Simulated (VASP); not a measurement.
# Cr (Im-3m) in VASP: notebook

Cr is run at these levels: LDA; tasks: single point, relaxation of cell and atoms.

Everything below comes from runs of VASP 6.6.1. Logs are shortened: lines on timing, memory, paths and dates and some standing lists are left out, and cuts for length are marked.

**1. The cell of the first run**

The structure is cubic, space group Im-3m (No. 229). Conventional cell: a = 2.788 Å, b = 2.788 Å, c = 2.788 Å, α = 90.00°, β = 90.00°, γ = 90.00°. Within 3.2 Å of Cr (site symmetry m-3m) lie 14 Cr at 2.41 to 2.79 Å.

**2. Single point, LDA**

INCAR reads:

```
  PREC = Accurate
  ENCUT = 520
  EDIFF = 1E-6
  ISMEAR = 0
  SIGMA = 0.1
  LREAL = False
  LASPH = True
  NELM = 100
  ALGO = Fast
  ISIF = 2
  LWAVE = False
  LCHARG = False
  GGA = CA
  NBANDS = 12
```

KPOINTS reads:

```
Automatic mesh
0
Gamma
  20 20 20
```

POSCAR reads:

```
Cr
1.0
   -1.3941575239      1.3941575239      1.3941575239
    1.3941575239     -1.3941575239      1.3941575239
    1.3941575239      1.3941575239     -1.3941575239
Cr
1
Direct
    0.0000000000      0.0000000000      0.0000000000
```

Potentials or basis: VASP PAW LDA potentials, release 64 (Cr_pv).

Started as:

```sh
$ cat potpaw_LDA.64/Cr_pv/POTCAR > POTCAR
$ mpirun -np 1 vasp_std > vasp.out
```

OUTCAR:

```text
PREC = Accurate
   ENCUT = 520
   EDIFF = 1E-6
   ISMEAR = 0
   LREAL = False
   LASPH = True
   NELM = 100
   ISIF = 2
   GGA = CA

 ion  position               nearest neighbor table
   1  0.000  0.000  0.000-

  LATTYP: Found a body centered cubic cell.
 ALAT       =     2.7883150478

  Lattice vectors:

 A1 = (  -1.3941575239,   1.3941575239,   1.3941575239)
 A2 = (   1.3941575239,  -1.3941575239,   1.3941575239)
 A3 = (   1.3941575239,   1.3941575239,  -1.3941575239)

Analysis of symmetry for initial positions (statically):
=====================================================================
 Subroutine PRICEL returns:
 Original cell was already a primitive cell.

 Routine SETGRP: Setting up the symmetry group for a
 body centered cubic supercell.

 Subroutine GETGRP returns: Found 48 space group operations
 (whereof 48 operations were pure point group operations)
 out of a pool of 48 trial point group operations.

The static configuration has the point symmetry O_h .

Analysis of symmetry for dynamics (positions and initial velocities):
=====================================================================
 Subroutine PRICEL returns:
 Original cell was already a primitive cell.

 Routine SETGRP: Setting up the symmetry group for a
 body centered cubic supercell.

 Subroutine GETGRP returns: Found 48 space group operations
 (whereof 48 operations were pure point group operations)
 out of a pool of 48 trial point group operations.

The dynamic configuration has the point symmetry O_h .

 Subroutine INISYM returns: Found 48 space group operations
 (whereof 48 operations are pure point group operations),
 and found     1 'primitive' translations

----------------------------------------------------------------------------------------

                                     Primitive cell

  volume of cell :      10.8392

  direct lattice vectors                    reciprocal lattice vectors
    -1.394157524  1.394157524  1.394157524     0.000000000  0.358639531  0.358639531
     1.394157524 -1.394157524  1.394157524     0.358639531  0.000000000  0.358639531
     1.394157524  1.394157524 -1.394157524     0.358639531  0.358639531  0.000000000

  length of vectors
     2.414751665  2.414751665  2.414751665     0.507192888  0.507192888  0.507192888

  position of ions in fractional coordinates (direct lattice)
     0.000000000  0.000000000  0.000000000

  ion indices of the primitive-cell ions
   primitive index   ion index
                 1           1

----------------------------------------------------------------------------------------

 KPOINTS: Automatic mesh

Automatic generation of k-mesh.
 Grid dimensions read from file:
 generate k-points for:   20   20   20

 Generating k-lattice:

  Cartesian coordinates                     Fractional coordinates (reciprocal lattice)
     0.000000000  0.017931977  0.017931977     0.050000000  0.000000000  0.000000000
     0.017931977  0.000000000  0.017931977     0.000000000  0.050000000  0.000000000
     0.017931977  0.017931977  0.000000000     0.000000000  0.000000000  0.050000000

  Length of vectors
     0.025359644  0.025359644  0.025359644

  Shift w.r.t. Gamma in fractional coordinates (k-lattice)
     0.000000000  0.000000000  0.000000000

 Subroutine IBZKPT returns following result:
 ===========================================

 Found    256 irreducible k-points:

 Following reciprocal coordinates:
            Coordinates               Weight
  0.000000  0.000000  0.000000      1.000000
  0.050000  0.000000  0.000000     12.000000
  0.100000  0.000000  0.000000     12.000000
  0.150000  0.000000  0.000000     12.000000
  0.200000  0.000000  0.000000     12.000000
  0.250000  0.000000  0.000000     12.000000
[... 16 lines left out ...]
  0.200000  0.100000  0.000000     48.000000
  0.250000  0.100000  0.000000     48.000000
 [... further k-points ...]
   k-points           NKPTS =    256   k-points in BZ     NKDIM =    256   number of bands    NBANDS=     12
   number of dos      NEDOS =    301   number of ions     NIONS =      1
   total plane-waves  NPLWV =   5832
   dimension x,y,z NGX =    18 NGY =   18 NGZ =   18
   dimension x,y,z NGXF=    36 NGYF=   36 NGZF=   36
   ions per type =               1
   NGX,Y,Z   is equivalent  to a cutoff of  12.39, 12.39, 12.39 a.u.
   NGXF,Y,Z  is equivalent  to a cutoff of  24.78, 24.78, 24.78 a.u.
 SYSTEM =  unknown system
   PREC   = accura    normal or accurate (medium, high low for compatibility)
   ISTART =      0    job   : 0-new  1-cont  2-samecut
   ICHARG =      2    charge: 1-file 2-atom 10-const
   ISPIN  =      1    spin polarized calculation?
   LNONCOLLINEAR =      F non collinear calculations
   LSORBIT =      F    spin-orbit coupling
   LASPH  =      T    aspherical Exc in radial PAW
   ENCUT  =  520.0 eV  38.22 Ry    6.18 a.u.   4.49  4.49  4.49*2*pi/ulx,y,z
   NELM   =    100;   NELMIN=  2; NELMDL= -5     # of ELM steps
   EDIFF  = 0.1E-05   stopping-criterion for ELM
   LREAL  =      F    real-space projection
   EDIFFG = 0.1E-04   stopping-criterion for IOM
   NSW    =      0    number of steps for IOM
   IBRION =     -1    ionic relax: 0-MD 1-quasi-New 2-CG
   NFREE  =      0    steps in history (QN), initial steepest desc. (CG)
   ISIF   =      2    stress and relaxation
   ISYM   =      2    0-nonsym 1-usesym 2-fastsym
   POTIM  = 0.5000    time-step for ionic-motion
   TEBEG  =    0.0;   TEEND  =   0.0 temperature during run
   PSTRESS=    0.0 pullay stress
   NELECT =      12.0000    total number of electrons
   NUPDOWN=      -1.0000    fix difference up-down
   EMIN   =  10.00;   EMAX   =-10.00  energy-range for DOS
   EFERMI =   0.00;   METHOD = LEGACY
   ISMEAR =     0;   SIGMA  =   0.10  broadening in eV -4-tet -1-fermi 0-gaus
   EFERMI_NEDOS =   21; number of points for ismear=-14 and -15
   IALGO  =     68    algorithm
   IMIX   =      4    mixing-type and parameters
     AMIX     =   0.40;   BMIX     =  1.00
     AMIX_MAG =   1.60;   BMIX_MAG =  1.00
  volume/ion in A,a.u.               =      10.84        73.15
  Fermi-wavevector in a.u.,A,eV,Ry     =   1.693571  3.200385 39.023994  2.868183
  Thomas-Fermi vector in A             =   2.774953
   LORBIT       =      0    0 simple, 1 ext, 2 COOP (PROOUT), +10 PAW based schemes
   GGA     = CA    functional components
   LHFCALC =     F    Hartree Fock is set to
   AEXX    =    0.0000 exact exchange contribution
   IVDW    =     0    specifies the selected vdW correction
   LEPSILON=     F    determine dielectric tensor
   LRPA    =     F    only Hartree local field effects (RPA)
 non-spin polarized calculation
 RMM-DIIS sequential band-by-band and
 Gauss-broadening in eV      SIGMA  =   0.10
  energy-cutoff  :      520.00
  volume of cell :       10.84
 maximum number of plane-waves:       321
 NGX is ok and might be reduce to    18

 number of electron      12.0000011 magnetization

 Free energy of the ion-electron system (eV)
  ---------------------------------------------------
  ext. energy  EPLUGINS =         0.00000000
  ---------------------------------------------------
  free energy    TOTEN  =       -10.63207012 eV

  energy without entropy =      -10.62870730  energy(sigma->0) =      -10.63038871

 E-fermi :  11.7478     XC(G=0): -14.3789

 val. band max:       11.7379487145   @ k =   0.1000   0.0500   0.0500
 cond. band min:      11.7678789227   @ k =   0.1500   0.0500  -0.0000
 fundamental gap:      0.0299302082
 Fermi energy:        11.7478051491

 k-point     1 :       0.0000    0.0000    0.0000
  band No.  band energies     occupation
      1     -30.5133      2.00000
      2     -30.5133      2.00000
      3     -30.5133      2.00000
      4       3.7292      2.00000
      5      10.7246      2.00000
      6      10.7246      2.00000
      7      10.7246      2.00000
      8      12.9039      0.00000
      9      12.9039      0.00000
     10      17.1150      0.00000
     11      34.5578      0.00000
     12      34.5578      0.00000

 k-point     2 :       0.0500    0.0000    0.0000
  band No.  band energies     occupation
      1     -30.5430      2.00000
      2     -30.5222      2.00000
      3     -30.5135      2.00000
      4       3.8463      2.00000
      5      10.6772      2.00000
      6      10.7174      2.00000
      7      10.8066      2.00000
      8      12.8494      0.00000
      9      12.9070      0.00000
     10      17.1150      0.00000
     11      34.3420      0.00000
     12      34.5434      0.00000

 k-point     3 :       0.1000    0.0000    0.0000
  band No.  band energies     occupation
      1     -30.6289      2.00000
      2     -30.5481      2.00000
      3     -30.5141      2.00000
      4       4.1885      2.00000
      5      10.5420      2.00000
      6      10.6848      2.00000
      7      11.0485      2.00000
      8      12.7161      0.00000
      9      12.9179      0.00000
     10      17.1150      0.00000
     11      33.6827      0.00000
     12      34.4240      0.00000
[... 286 lines left out ...]
 k-point    23 :       0.2000    0.1000    0.0000
  band No.  band energies     occupation
      1     -31.1376      2.00000
      2     -30.6981      2.00000
      3     -30.5548      2.00000
      4       6.3927      2.00000
      5       9.8249      2.00000
      6      10.1245      2.00000
      7      12.4042      0.00000
      8      12.9139      0.00000
      9      13.1880      0.00000
     10      17.1148      0.00000
     11      29.4949      0.00000
     12      31.5159      0.00000

 k-point    24 :       0.2500    0.1000    0.0000
  band No.  band energies     occupation
      1     -31.2922      2.00000
      2     -30.7618      2.00000
      3     -30.5580      2.00000
      4       6.9627      2.00000
      5       9.5752      2.00000
      6      10.2104      2.00000
      7      12.5149      0.00000
      8      13.2282      0.00000
      9      13.6697      0.00000
     10      17.1146      0.00000
     11      27.6812      0.00000
     12      30.6454      0.00000

 [... further k-points ...]
[... 5 lines left out ...]
  --------------------------------------------------------------------------------------
  -------------------------------------------------------------------------------------
  Total        0.0075534      0.0075534      0.0075534      0.0000000      0.0000000      0.0000000
  in kB        1.1164993      1.1164993      1.1164993      0.0000000      0.0000000      0.0000000
  external PRESSURE =       1.1164993 kB  Pullay stress =       0.0000000 kB

 VOLUME and BASIS-vectors are now :
 -----------------------------------------------------------------------------
  energy-cutoff  :      520.00
  volume of cell :       10.84
      direct lattice vectors                 reciprocal lattice vectors
    -1.394157524  1.394157524  1.394157524     0.000000000  0.358639531  0.358639531
     1.394157524 -1.394157524  1.394157524     0.358639531  0.000000000  0.358639531
     1.394157524  1.394157524 -1.394157524     0.358639531  0.358639531  0.000000000

 POSITION                                       TOTAL-FORCE (eV/Angst)
 -----------------------------------------------------------------------------------
      0.00000      0.00000      0.00000         0.000000      0.000000     -0.000000
 -----------------------------------------------------------------------------------
    total drift:                                0.000000      0.000000      0.000000

  FREE ENERGIE OF THE ION-ELECTRON SYSTEM (eV)
  ---------------------------------------------------
  free  energy   TOTEN  =       -10.6320701171 eV

  energy  without entropy=      -10.6287072951  energy(sigma->0) =      -10.63038871
```

It took 33 s on 1 thread of Intel Xeon Platinum 8259CL at 2.50GHz (Skylake/Cascade Lake), shared host; peak memory 0.14 GiB.

What came out:

* Free energy: -10.6321 eV
* Pressure: 0.1 GPa
* Band gap on the k mesh: zero (bands 6 and 7 overlap by 3.70 eV)

Caveat: the run has no spin polarisation. Spin polarisation is off, so any magnetic state and its effect on volume and gap are missing.

[end of part 1 of 2]

The gap in the log of VASP goes by the Fermi energy; the results here count the filled bands.